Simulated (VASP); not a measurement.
# Si (Fd-3m) in VASP: further runs

Runs on Si. Level: r2SCAN. Tasks: single point, relaxation of cell and atoms.

All numbers are computed with VASP 6.6.1; they aren't measurements. Logs are shortened: lines on timing, memory, paths and dates and some standing lists are left out, and cuts for length are marked.

**1. The cell of the first run**

The structure is cubic, space group Fd-3m (No. 227). The conventional cell has a = 5.444 Å, b = 5.444 Å, c = 5.444 Å, α = 90.00°, β = 90.00°, γ = 90.00°. Si (site symmetry -43m) has 4 Si at 2.36 Å within 3.1 Å.

**2. Single point, r2SCAN**

POSCAR

```
Si
1.0
    0.0000000000      2.7218633290      2.7218633290
    2.7218633290      0.0000000000      2.7218633290
    2.7218633290      2.7218633290      0.0000000000
Si
2
Direct
    0.5000000000      0.5000000000      0.5000000000
    0.7500000000      0.7500000000      0.7500000000
```

INCAR.step1

```
PREC = Accurate
ENCUT = 520
ISMEAR = 0
SIGMA = 0.02
LREAL = False
LASPH = True
NELM = 60
NBANDS = 11
GGA = PE
ALGO = Normal
EDIFF = 1E-4
LWAVE = True
LCHARG = False
```

INCAR.step2

```
PREC = Accurate
ENCUT = 520
EDIFF = 1E-7
ISMEAR = 0
SIGMA = 0.02
LREAL = False
LASPH = True
NELM = 60
ALGO = Normal
ISIF = 2
LWAVE = False
LCHARG = False
METAGGA = R2SCAN
LMIXTAU = True
NBANDS = 11
ISTART = 1
```

KPOINTS

```
regular mesh
0
Gamma
  10 10 10
```

Potentials or basis: VASP PAW PBE potentials, release 64 (Si).

The run is started by

```
cat potpaw_PBE.64/Si/POTCAR > POTCAR
cp INCAR.step1 INCAR
mpirun -np 1 vasp_std > vasp.out
cp INCAR.step2 INCAR
mpirun -np 1 vasp_std > vasp.out
```

OUTCAR:

```text
PREC = Accurate
   ENCUT = 520
   EDIFF = 1E-7
   ISMEAR = 0
   LREAL = False
   LASPH = True
   NELM = 60
   ISIF = 2
   METAGGA = R2SCAN
   ISTART = 1

 ion  position               nearest neighbor table
   1  0.500  0.500  0.500-   2 2.36   2 2.36   2 2.36   2 2.36
   2  0.750  0.750  0.750-   1 2.36   1 2.36   1 2.36   1 2.36

  LATTYP: Found a face centered cubic cell.
 ALAT       =     5.4437266580

  Lattice vectors:

 A1 = (   0.0000000000,   2.7218633290,   2.7218633290)
 A2 = (   2.7218633290,   0.0000000000,   2.7218633290)
 A3 = (   2.7218633290,   2.7218633290,   0.0000000000)

Analysis of symmetry for initial positions (statically):
=====================================================================
 Subroutine PRICEL returns:
 Original cell was already a primitive cell.

 Routine SETGRP: Setting up the symmetry group for a
 face centered cubic supercell.

 Subroutine GETGRP returns: Found 48 space group operations
 (whereof 24 operations were pure point group operations)
 out of a pool of 48 trial point group operations.

The static configuration has the point symmetry T_d .
 The point group associated with its full space group is O_h .

Analysis of symmetry for dynamics (positions and initial velocities):
=====================================================================
 Subroutine PRICEL returns:
 Original cell was already a primitive cell.

 Routine SETGRP: Setting up the symmetry group for a
 face centered cubic supercell.

 Subroutine GETGRP returns: Found 48 space group operations
 (whereof 24 operations were pure point group operations)
 out of a pool of 48 trial point group operations.

The dynamic configuration has the point symmetry T_d .
 The point group associated with its full space group is O_h .

 Subroutine INISYM returns: Found 48 space group operations
 (whereof 24 operations are pure point group operations),
 and found     1 'primitive' translations

----------------------------------------------------------------------------------------

                                     Primitive cell

  volume of cell :      40.3301

  direct lattice vectors                    reciprocal lattice vectors
     0.000000000  2.721863329  2.721863329    -0.183697688  0.183697688  0.183697688
     2.721863329  0.000000000  2.721863329     0.183697688 -0.183697688  0.183697688
     2.721863329  2.721863329  0.000000000     0.183697688  0.183697688 -0.183697688

  length of vectors
     3.849296035  3.849296035  3.849296035     0.318173728  0.318173728  0.318173728

  position of ions in fractional coordinates (direct lattice)
     0.500000000  0.500000000  0.500000000
     0.750000000  0.750000000  0.750000000

  ion indices of the primitive-cell ions
   primitive index   ion index
                 1           1
                 2           2

----------------------------------------------------------------------------------------

 KPOINTS: regular mesh

Automatic generation of k-mesh.
 Grid dimensions read from file:
 generate k-points for:   10   10   10

 Generating k-lattice:

  Cartesian coordinates                     Fractional coordinates (reciprocal lattice)
    -0.018369769  0.018369769  0.018369769     0.100000000  0.000000000  0.000000000
     0.018369769 -0.018369769  0.018369769     0.000000000  0.100000000  0.000000000
     0.018369769  0.018369769 -0.018369769     0.000000000  0.000000000  0.100000000

  Length of vectors
     0.031817373  0.031817373  0.031817373

  Shift w.r.t. Gamma in fractional coordinates (k-lattice)
     0.000000000  0.000000000  0.000000000

 Subroutine IBZKPT returns following result:
 ===========================================

 Found     47 irreducible k-points:

 Following reciprocal coordinates:
            Coordinates               Weight
  0.000000  0.000000  0.000000      1.000000
  0.100000  0.000000  0.000000      8.000000
  0.200000  0.000000  0.000000      8.000000
  0.300000  0.000000  0.000000      8.000000
  0.400000  0.000000  0.000000      8.000000
  0.500000  0.000000  0.000000      4.000000
[... 16 lines left out ...]
  0.300000  0.300000  0.000000      6.000000
  0.400000  0.300000  0.000000     24.000000
 [... further k-points ...]
   k-points           NKPTS =     47   k-points in BZ     NKDIM =     47   number of bands    NBANDS=     11
   number of dos      NEDOS =    301   number of ions     NIONS =      2
   total plane-waves  NPLWV =  27000
   dimension x,y,z NGX =    30 NGY =   30 NGZ =   30
   dimension x,y,z NGXF=    60 NGYF=   60 NGZF=   60
   ions per type =               2
   NGX,Y,Z   is equivalent  to a cutoff of  12.96, 12.96, 12.96 a.u.
   NGXF,Y,Z  is equivalent  to a cutoff of  25.91, 25.91, 25.91 a.u.
 SYSTEM =  unknown system
   PREC   = accura    normal or accurate (medium, high low for compatibility)
   ISTART =      1    job   : 0-new  1-cont  2-samecut
   ICHARG =      0    charge: 1-file 2-atom 10-const
   ISPIN  =      1    spin polarized calculation?
   LNONCOLLINEAR =      F non collinear calculations
   LSORBIT =      F    spin-orbit coupling
   LASPH  =      T    aspherical Exc in radial PAW
   ENCUT  =  520.0 eV  38.22 Ry    6.18 a.u.   7.16  7.16  7.16*2*pi/ulx,y,z
   NELM   =     60;   NELMIN=  2; NELMDL=  0     # of ELM steps
   EDIFF  = 0.1E-06   stopping-criterion for ELM
   LREAL  =      F    real-space projection
   EDIFFG = 0.1E-05   stopping-criterion for IOM
   NSW    =      0    number of steps for IOM
   IBRION =     -1    ionic relax: 0-MD 1-quasi-New 2-CG
   NFREE  =      0    steps in history (QN), initial steepest desc. (CG)
   ISIF   =      2    stress and relaxation
   ISYM   =      2    0-nonsym 1-usesym 2-fastsym
   POTIM  = 0.5000    time-step for ionic-motion
   TEBEG  =    0.0;   TEEND  =   0.0 temperature during run
   PSTRESS=    0.0 pullay stress
   NELECT =       8.0000    total number of electrons
   NUPDOWN=      -1.0000    fix difference up-down
   EMIN   =  10.00;   EMAX   =-10.00  energy-range for DOS
   EFERMI =   0.00;   METHOD = LEGACY
   ISMEAR =     0;   SIGMA  =   0.02  broadening in eV -4-tet -1-fermi 0-gaus
   EFERMI_NEDOS =   21; number of points for ismear=-14 and -15
   IALGO  =     38    algorithm
   IMIX   =      4    mixing-type and parameters
     AMIX     =   0.40;   BMIX     =  1.00
     AMIX_MAG =   1.60;   BMIX_MAG =  1.00
  volume/ion in A,a.u.               =      20.17       136.08
  Fermi-wavevector in a.u.,A,eV,Ry     =   0.954762  1.804239 12.402672  0.911571
  Thomas-Fermi vector in A             =   2.083538
   LORBIT       =      0    0 simple, 1 ext, 2 COOP (PROOUT), +10 PAW based schemes
   METAGGA = R2SCAN    functional components
   LHFCALC =     F    Hartree Fock is set to
   AEXX    =    0.0000 exact exchange contribution
   IVDW    =     0    specifies the selected vdW correction
   LEPSILON=     F    determine dielectric tensor
   LRPA    =     F    only Hartree local field effects (RPA)
 non-spin polarized calculation
 Gauss-broadening in eV      SIGMA  =   0.02
  energy-cutoff  :      520.00
  volume of cell :       40.33
 maximum number of plane-waves:      1106
 NGX is ok and might be reduce to    30
   NGX = 15   NGY = 15   NGZ = 15

 number of electron       8.0000001 magnetization

 Free energy of the ion-electron system (eV)
  ---------------------------------------------------
  ext. energy  EPLUGINS =         0.00000000
  ---------------------------------------------------
  free energy    TOTEN  =       -17.54985107 eV

  energy without entropy =      -17.54985107  energy(sigma->0) =      -17.54985107

 E-fermi :   5.8007     XC(G=0):  -9.8266

 val. band max:        5.6648667327   @ k =   0.0000   0.0000   0.0000
 cond. band min:       6.4573465620   @ k =   0.4000   0.4000   0.0000
 fundamental gap:      0.7924798293
 Fermi energy:         5.8007030489

 k-point     1 :       0.0000    0.0000    0.0000
  band No.  band energies     occupation
      1      -6.8104      2.00000
      2       5.6649      2.00000
      3       5.6649      2.00000
      4       5.6649      2.00000
      5       8.4200      0.00000
      6       8.4200      0.00000
      7       8.4200      0.00000
      8       9.5654      0.00000
      9      13.7882      0.00000
     10      13.7882      0.00000
     11      14.3353      0.00000

 k-point     2 :       0.1000    0.0000    0.0000
  band No.  band energies     occupation
      1      -6.6735      2.00000
      2       4.4999      2.00000
      3       5.4570      2.00000
      4       5.4570      2.00000
      5       8.5023      0.00000
      6       8.7272      0.00000
      7       8.7272      0.00000
      8      10.4520      0.00000
      9      13.4371      0.00000
     10      13.4371      0.00000
     11      14.8735      0.00000

 k-point     3 :       0.2000    0.0000    0.0000
  band No.  band energies     occupation
      1      -6.2692      2.00000
      2       2.5662      2.00000
      3       5.0556      2.00000
      4       5.0556      2.00000
      5       8.1932      0.00000
      6       9.2650      0.00000
      7       9.2650      0.00000
      8      12.2616      0.00000
      9      13.1305      0.00000
     10      13.1305      0.00000
     11      15.5138      0.00000
[... 267 lines left out ...]
 k-point    23 :       0.3000    0.3000    0.0000
  band No.  band energies     occupation
      1      -5.1888      2.00000
      2       1.1045      2.00000
      3       3.3277      2.00000
      4       3.3277      2.00000
      5       6.7356      0.00000
      6       8.3716      0.00000
      7      12.7512      0.00000
      8      12.7512      0.00000
      9      15.4932      0.00000
     10      15.6272      0.00000
     11      18.9418      0.00000

 k-point    24 :       0.4000    0.3000    0.0000
  band No.  band energies     occupation
      1      -4.5473      2.00000
      2       0.0461      2.00000
      3       2.6920      2.00000
      4       3.1117      2.00000
      5       6.9328      0.00000
      6       8.1880      0.00000
      7      13.1013      0.00000
      8      13.1916      0.00000
      9      16.7102      0.00000
     10      17.2034      0.00000
     11      18.5934      0.00000

 [... further k-points ...]

------------------------ aborting loop because EDIFF is reached ----------------------------------------

  FORCE on cell =-STRESS in cart. coord.  units (eV):
  Direction    XX          YY          ZZ          XY          YZ          ZX
  --------------------------------------------------------------------------------------
  -------------------------------------------------------------------------------------
  Total       -0.0545167     -0.0545167     -0.0545167     -0.0000000      0.0000000     -0.0000000
  in kB       -2.1657641     -2.1657641     -2.1657641     -0.0000000      0.0000000     -0.0000000
  external PRESSURE =      -2.1657641 kB  Pullay stress =       0.0000000 kB

 VOLUME and BASIS-vectors are now :
 -----------------------------------------------------------------------------
  energy-cutoff  :      520.00
  volume of cell :       40.33
      direct lattice vectors                 reciprocal lattice vectors
     0.000000000  2.721863329  2.721863329    -0.183697688  0.183697688  0.183697688
     2.721863329  0.000000000  2.721863329     0.183697688 -0.183697688  0.183697688
     2.721863329  2.721863329  0.000000000     0.183697688  0.183697688 -0.183697688

 POSITION                                       TOTAL-FORCE (eV/Angst)
 -----------------------------------------------------------------------------------
      2.72186      2.72186      2.72186         0.000000     -0.000000     -0.000000
      4.08279      4.08279      4.08279        -0.000000      0.000000      0.000000
 -----------------------------------------------------------------------------------
    total drift:                                0.000000     -0.000000     -0.000000

  FREE ENERGIE OF THE ION-ELECTRON SYSTEM (eV)
  ---------------------------------------------------
  free  energy   TOTEN  =       -17.5498510705 eV

  energy  without entropy=      -17.5498510705  energy(sigma->0) =      -17.54985107
```

It took 46 s on 1 thread of Intel Xeon 6975P-C (Granite Rapids), shared host; peak memory 0.16 GiB.

Results:

```yaml
Free_energy: -17.5499 eV
Pressure: -0.2 GPa
Band_gap_on_the_k_mesh: 0.79 eV (least direct gap 2.76 eV)
```

Levels at points of the mesh, in eV from the valence-band top:
```csv
k point,band 1,band 2,band 3,band 4,band 5,band 6,band 7,band 8,band 9
"(0.00, 0.00, 0.00)",-12.48,0.00,0.00,0.00,2.76,2.76,2.76,3.90,8.12
"(0.50, 0.00, 0.00)",-10.04,-7.23,-1.27,-1.27,1.86,3.59,3.59,8.33,11.14
"(0.50, 0.50, 0.00)",-8.13,-8.13,-2.99,-2.99,0.93,0.93,10.82,10.82,11.60
```

Caveat: semilocal functionals underestimate gaps, and a narrow one can read as zero; the PAW data sets were made with another functional, which shifts forces and pressure a little. A k mesh can miss the band edges.

(Part 1 of 2 ends here.)
